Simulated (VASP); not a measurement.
# BaZrO3 (Pm-3m) in VASP: single point with PBEsol

Aim: the single point of BaZrO3 with PBEsol.

Everything below comes from runs of VASP 6.6.1. Logs are shortened: lines on timing, memory, paths and dates and some standing lists are left out, and cuts for length are marked.

## (1) The cell of the first run

The structure is cubic, space group Pm-3m (No. 221). The conventional cell has a = 4.106 Å, b = 4.106 Å, c = 4.106 Å, α = 90.00°, β = 90.00°, γ = 90.00°. Within 3.8 Å of Ba (site symmetry m-3m) lie 12 O at 2.90 Å and 8 Zr at 3.56 Å. Zr (site symmetry m-3m) has 6 O at 2.05 Å within 2.7 Å. O (site symmetry 4/mmm) has 2 Zr at 2.05 Å within 2.7 Å.

## (2) Single point, PBEsol

The input, INCAR:

```
SYSTEM = BaZrO3
  PREC = Accurate
  ENCUT = 1340
  EDIFF = 1E-6
  ISMEAR = 0
  SIGMA = 0.01
  LREAL = .FALSE.
  LASPH = .TRUE.
  NELM = 120
  ALGO = Normal
  ISIF = 2
  LWAVE = .FALSE.
  LCHARG = .FALSE.
  GGA = PS
  NBANDS = 28
  GGA_COMPAT = .FALSE.
```

The input, KPOINTS:

```
regular mesh
0
G
  6 6 6
  0 0 0
```

The input, POSCAR:

```
BaZrO3
1.0
    4.1057062683      0.0000000000      0.0000000000
    0.0000000000      4.1057062683      0.0000000000
    0.0000000000      0.0000000000      4.1057062683
Ba Zr O
1 1 3
Direct
    0.0000000000      0.0000000000      0.0000000000
    0.5000000000      0.5000000000      0.5000000000
    0.0000000000      0.5000000000      0.5000000000
    0.5000000000      0.0000000000      0.5000000000
    0.5000000000      0.5000000000      0.0000000000
```

Potentials or basis: VASP PAW PBE potentials, release 64 (Ba_sv, Zr_sv, O_h).

Run with:

```console
$ cat potpaw_PBE.64/Ba_sv/POTCAR potpaw_PBE.64/Zr_sv/POTCAR potpaw_PBE.64/O_h/POTCAR > POTCAR
$ mpirun -np 1 vasp_std > vasp.out
```

OUTCAR:

```text
SYSTEM = BaZrO3
   PREC = Accurate
   ENCUT = 1340
   EDIFF = 1E-6
   ISMEAR = 0
   LREAL = .FALSE.
   LASPH = .TRUE.
   NELM = 120
   ISIF = 2
   GGA = PS

 ion  position               nearest neighbor table
   1  0.000  0.000  0.000-   3 2.90   4 2.90   5 2.90   3 2.90   4 2.90   3 2.90   5 2.90   3 2.90
                             4 2.90   5 2.90   4 2.90   5 2.90   2 3.56   2 3.56   2 3.56   2 3.56
   2  0.500  0.500  0.500-   3 2.05   4 2.05   5 2.05   5 2.05   4 2.05   3 2.05   1 3.56   1 3.56
                             1 3.56   1 3.56   1 3.56   1 3.56   1 3.56   1 3.56
   3  0.000  0.500  0.500-   2 2.05   2 2.05   1 2.90   1 2.90   1 2.90   1 2.90
   4  0.500  0.000  0.500-   2 2.05   2 2.05   1 2.90   1 2.90   1 2.90   1 2.90
   5  0.500  0.500  0.000-   2 2.05   2 2.05   1 2.90   1 2.90   1 2.90   1 2.90

  LATTYP: Found a simple cubic cell.
 ALAT       =     4.1057062683

  Lattice vectors:

 A1 = (   4.1057062683,   0.0000000000,   0.0000000000)
 A2 = (   0.0000000000,   4.1057062683,   0.0000000000)
 A3 = (   0.0000000000,   0.0000000000,   4.1057062683)

Analysis of symmetry for initial positions (statically):
=====================================================================
 Subroutine PRICEL returns:
 Original cell was already a primitive cell.

 Routine SETGRP: Setting up the symmetry group for a
 simple cubic supercell.

 Subroutine GETGRP returns: Found 48 space group operations
 (whereof 48 operations were pure point group operations)
 out of a pool of 48 trial point group operations.

The static configuration has the point symmetry O_h .

Analysis of symmetry for dynamics (positions and initial velocities):
=====================================================================
 Subroutine PRICEL returns:
 Original cell was already a primitive cell.

 Routine SETGRP: Setting up the symmetry group for a
 simple cubic supercell.

 Subroutine GETGRP returns: Found 48 space group operations
 (whereof 48 operations were pure point group operations)
 out of a pool of 48 trial point group operations.

The dynamic configuration has the point symmetry O_h .

 Subroutine INISYM returns: Found 48 space group operations
 (whereof 48 operations are pure point group operations),
 and found     1 'primitive' translations

----------------------------------------------------------------------------------------

                                     Primitive cell

  volume of cell :      69.2092

  direct lattice vectors                    reciprocal lattice vectors
     4.105706268  0.000000000  0.000000000     0.243563454  0.000000000  0.000000000
     0.000000000  4.105706268  0.000000000     0.000000000  0.243563454  0.000000000
     0.000000000  0.000000000  4.105706268     0.000000000  0.000000000  0.243563454

  length of vectors
     4.105706268  4.105706268  4.105706268     0.243563454  0.243563454  0.243563454

  position of ions in fractional coordinates (direct lattice)
     0.000000000  0.000000000  0.000000000
     0.500000000  0.500000000  0.500000000
     0.000000000  0.500000000  0.500000000
     0.500000000  0.000000000  0.500000000
     0.500000000  0.500000000  0.000000000

  ion indices of the primitive-cell ions
   primitive index   ion index
                 1           1
                 2           2
                 3           3
                 4           4
                 5           5

----------------------------------------------------------------------------------------

 KPOINTS: regular mesh

Automatic generation of k-mesh.
 Grid dimensions read from file:
 generate k-points for:    6    6    6

 Generating k-lattice:

  Cartesian coordinates                     Fractional coordinates (reciprocal lattice)
     0.040593909  0.000000000  0.000000000     0.166666667  0.000000000  0.000000000
     0.000000000  0.040593909  0.000000000     0.000000000  0.166666667  0.000000000
     0.000000000  0.000000000  0.040593909     0.000000000  0.000000000  0.166666667

  Length of vectors
     0.040593909  0.040593909  0.040593909

  Shift w.r.t. Gamma in fractional coordinates (k-lattice)
     0.000000000  0.000000000  0.000000000

 Subroutine IBZKPT returns following result:
 ===========================================

 Found     20 irreducible k-points:

 Following reciprocal coordinates:
            Coordinates               Weight
  0.000000  0.000000  0.000000      1.000000
  0.166667  0.000000  0.000000      6.000000
  0.333333  0.000000  0.000000      6.000000
  0.500000  0.000000  0.000000      3.000000
  0.166667  0.166667  0.000000     12.000000
  0.333333  0.166667  0.000000     24.000000
[... 12 lines left out ...]
  0.500000  0.500000  0.333333      6.000000
  0.500000  0.500000  0.500000      1.000000
   k-points           NKPTS =     20   k-points in BZ     NKDIM =     20   number of bands    NBANDS=     28
   number of dos      NEDOS =    301   number of ions     NIONS =      5
   total plane-waves  NPLWV = 125000
   dimension x,y,z NGX =    50 NGY =   50 NGZ =   50
   dimension x,y,z NGXF=   100 NGYF=  100 NGZF=  100
   ions per type =               1   1   3
   NGX,Y,Z   is equivalent  to a cutoff of  20.25, 20.25, 20.25 a.u.
   NGXF,Y,Z  is equivalent  to a cutoff of  40.49, 40.49, 40.49 a.u.
 SYSTEM =  BaZrO3
   PREC   = accura    normal or accurate (medium, high low for compatibility)
   ISTART =      0    job   : 0-new  1-cont  2-samecut
   ICHARG =      2    charge: 1-file 2-atom 10-const
   ISPIN  =      1    spin polarized calculation?
   LNONCOLLINEAR =      F non collinear calculations
   LSORBIT =      F    spin-orbit coupling
   LASPH  =      T    aspherical Exc in radial PAW
   ENCUT  = 1340.0 eV  98.49 Ry    9.92 a.u.  12.25 12.25 12.25*2*pi/ulx,y,z
   NELM   =    120;   NELMIN=  2; NELMDL= -5     # of ELM steps
   EDIFF  = 0.1E-05   stopping-criterion for ELM
   LREAL  =      F    real-space projection
[... 7 lines left out ...]
   TEBEG  =    0.0;   TEEND  =   0.0 temperature during run
   PSTRESS=    0.0 pullay stress
   NELECT =      40.0000    total number of electrons
   NUPDOWN=      -1.0000    fix difference up-down
   EMIN   =  10.00;   EMAX   =-10.00  energy-range for DOS
   EFERMI =   0.00;   METHOD = LEGACY
   ISMEAR =     0;   SIGMA  =   0.01  broadening in eV -4-tet -1-fermi 0-gaus
   EFERMI_NEDOS =   21; number of points for ismear=-14 and -15
   IALGO  =     38    algorithm
   IMIX   =      4    mixing-type and parameters
     AMIX     =   0.40;   BMIX     =  1.00
     AMIX_MAG =   1.60;   BMIX_MAG =  1.00
  volume/ion in A,a.u.               =      13.84        93.41
  Fermi-wavevector in a.u.,A,eV,Ry     =   1.363663  2.576949 25.301066  1.859576
  Thomas-Fermi vector in A             =   2.490046
   LORBIT       =      0    0 simple, 1 ext, 2 COOP (PROOUT), +10 PAW based schemes
   GGA     = PS    functional components
   LHFCALC =     F    Hartree Fock is set to
   AEXX    =    0.0000 exact exchange contribution
   IVDW    =     0    specifies the selected vdW correction
   LEPSILON=     F    determine dielectric tensor
   LRPA    =     F    only Hartree local field effects (RPA)
 non-spin polarized calculation
 Gauss-broadening in eV      SIGMA  =   0.01
  energy-cutoff  :     1340.00
  volume of cell :       69.21
 maximum number of plane-waves:      7809
 NGX is ok and might be reduce to    50
   NGX = 25   NGY = 25   NGZ = 25

 number of electron      40.0000003 magnetization

 Free energy of the ion-electron system (eV)
  ---------------------------------------------------
  ext. energy  EPLUGINS =         0.00000000
  ---------------------------------------------------
  free energy    TOTEN  =       -43.49368949 eV

  energy without entropy =      -43.49368949  energy(sigma->0) =      -43.49368949

 E-fermi :   4.5182     XC(G=0): -11.3425

 val. band max:        4.4194948287   @ k =   0.5000   0.5000   0.5000
 cond. band min:       7.6514854140   @ k =   0.0000   0.0000   0.0000
 fundamental gap:      3.2319905853
 Fermi energy:         4.5182096000

 k-point     1 :       0.0000    0.0000    0.0000
  band No.  band energies     occupation
      1     -42.0698      2.00000
      2     -20.6417      2.00000
      3     -20.3747      2.00000
      4     -20.3747      2.00000
      5     -20.3747      2.00000
      6     -11.9638      2.00000
[... 20 lines left out ...]
     27      12.5667      0.00000
     28      12.5667      0.00000

 k-point     2 :       0.1667    0.0000    0.0000
  band No.  band energies     occupation
      1     -42.0685      2.00000
      2     -20.7175      2.00000
      3     -20.3722      2.00000
      4     -20.3722      2.00000
      5     -20.3647      2.00000
      6     -11.9968      2.00000
[... 20 lines left out ...]
     27      12.5697      0.00000
     28      12.9626      0.00000

 k-point     3 :       0.3333    0.0000    0.0000
  band No.  band energies     occupation
      1     -42.0661      2.00000
      2     -20.8695      2.00000
      3     -20.3671      2.00000
      4     -20.3671      2.00000
      5     -20.3344      2.00000
      6     -12.1529      2.00000
[... 20 lines left out ...]
     27      12.5711      0.00000
     28      12.8068      0.00000

 k-point     4 :       0.5000    0.0000    0.0000
  band No.  band energies     occupation
      1     -42.0649      2.00000
      2     -20.9433      2.00000
      3     -20.3646      2.00000
      4     -20.3646      2.00000
      5     -20.3170      2.00000
      6     -12.2342      2.00000
[... 454 lines left out ...]
     27      13.0349      0.00000
     28      13.7699      0.00000

 k-point    19 :       0.5000    0.5000    0.3333
  band No.  band energies     occupation
      1     -42.0565      2.00000
      2     -20.6959      2.00000
      3     -20.6959      2.00000
      4     -20.6127      2.00000
      5     -20.4730      2.00000
      6     -10.8806      2.00000
[... 20 lines left out ...]
     27      13.3159      0.00000
     28      14.1400      0.00000

 k-point    20 :       0.5000    0.5000    0.5000
  band No.  band energies     occupation
      1     -42.0553      2.00000
      2     -20.6922      2.00000
      3     -20.6922      2.00000
      4     -20.6922      2.00000
      5     -20.4604      2.00000
      6     -10.5198      2.00000
[... 20 lines left out ...]
     27      14.0002      0.00000
     28      14.0002      0.00000

------------------------ aborting loop because EDIFF is reached ----------------------------------------

  FORCE on cell =-STRESS in cart. coord.  units (eV):
  Direction    XX          YY          ZZ          XY          YZ          ZX
  --------------------------------------------------------------------------------------
  -------------------------------------------------------------------------------------
  Total        4.8793132      4.8793132      4.8793132      0.0000000     -0.0000000      0.0000000
  in kB      112.9550507    112.9550507    112.9550507      0.0000000     -0.0000000      0.0000000
  external PRESSURE =     112.9550507 kB  Pullay stress =       0.0000000 kB

 VOLUME and BASIS-vectors are now :
 -----------------------------------------------------------------------------
  energy-cutoff  :     1340.00
  volume of cell :       69.21
      direct lattice vectors                 reciprocal lattice vectors
     4.105706268  0.000000000  0.000000000     0.243563454  0.000000000  0.000000000
     0.000000000  4.105706268  0.000000000     0.000000000  0.243563454  0.000000000
     0.000000000  0.000000000  4.105706268     0.000000000  0.000000000  0.243563454

 POSITION                                       TOTAL-FORCE (eV/Angst)
 -----------------------------------------------------------------------------------
      0.00000      0.00000      0.00000         0.000000      0.000000      0.000000
      2.05285      2.05285      2.05285         0.000000      0.000000      0.000000
      0.00000      2.05285      2.05285         0.000000      0.000000      0.000000
      2.05285      0.00000      2.05285         0.000000      0.000000      0.000000
      2.05285      2.05285      0.00000         0.000000      0.000000      0.000000
 -----------------------------------------------------------------------------------
    total drift:                                0.000000     -0.000000      0.000000

  FREE ENERGIE OF THE ION-ELECTRON SYSTEM (eV)
  ---------------------------------------------------
  free  energy   TOTEN  =       -43.4936894927 eV

  energy  without entropy=      -43.4936894927  energy(sigma->0) =      -43.49368949
```

It took 2.6 min on 1 thread of AMD EPYC 7R13 (Zen 3), shared host; peak memory 0.42 GiB.

Results:

* Free energy: -43.4937 eV
* Pressure: 11.3 GPa
* Band gap on the k mesh: 3.23 eV (least direct gap 3.36 eV)

Caveat: the cell stands under pressure; the PAW data sets were made with another functional, which shifts forces and pressure a little; spin-orbit coupling is left out, which moves the levels of the heavy elements.
